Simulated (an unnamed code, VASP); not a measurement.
# Li3B2H9 in VASP and in the unnamed code

```
Li B H
1.0
     3.98445   -4.97606    0.00450
     3.98445    4.97606    0.00450
    -2.18916    0.00000    3.68047
Li B H
3 2 9
Direct
  0.82115 0.45112 0.09182
  0.45112 0.82115 0.09182
  0.49764 0.49764 0.50806
  0.23044 0.69726 0.42900
  0.69726 0.23044 0.42900
  0.77310 0.16298 0.66405
  0.74598 0.13699 0.17816
  0.79221 0.44681 0.55530
  0.13699 0.74598 0.17816
  0.16298 0.77310 0.66405
  0.17423 0.48045 0.31854
  0.48045 0.17423 0.31854
  0.44681 0.79221 0.55530
  0.57976 0.57976 0.01284
```

Change from the starting cell: the structure that the rattled cell fell into.

Alike in both runs: functional PBE; k mesh 4 × 4 × 6; occupations gaussian, width 0.02 eV; no spin polarisation.

The unnamed code relaxed the structure, and its values are those at the end. VASP's run is a single point on that final structure, the one shown.

|  | VASP | unnamed code |
| --- | --- | --- |
| version | VASP 6.6.1 | unnamed code |
| potentials or method | VASP PAW PBE potentials, release 64 (Li_sv, B, H) | scalar-relativistic, plane waves, PAW |
| plane-wave cutoff (eV) | 520 | 420 |
| valence electrons in the cell | 24 | 24 |

```tsv
	VASP	unnamed code	unnamed code less VASP
gap on the k mesh at the Fermi level (eV)	4.78	4.78	+0.002
least direct gap on the mesh (eV)	5.02	5.03	+0.002
rms of the force components (eV/Å)	0.004	0.004	+0.0001
```

Noted on VASP's run: the cutoff is under 1.25 times that of the potentials, so the pressure is a little rough.

Run times:

|  | VASP | unnamed code |
| --- | --- | --- |
| wall time | not given | 98 s |
| run on | 1 core | 1 thread |
| processor | Intel Xeon 6975P-C (Granite Rapids) | Intel Xeon at 2.7 GHz |
| launch command | `mpirun -np 1 vasp_std > vasp.out` | `dft run input.yaml --threads 1 --pin off --max-ram 2560MiB --backend cpu --events-out ev --progress --plain --runs-dir out` |

Each run was timed once on a host shared with other jobs, which can slow it. The unnamed code's time covers its whole relaxation, of 8 steps. The unnamed code was a development build.
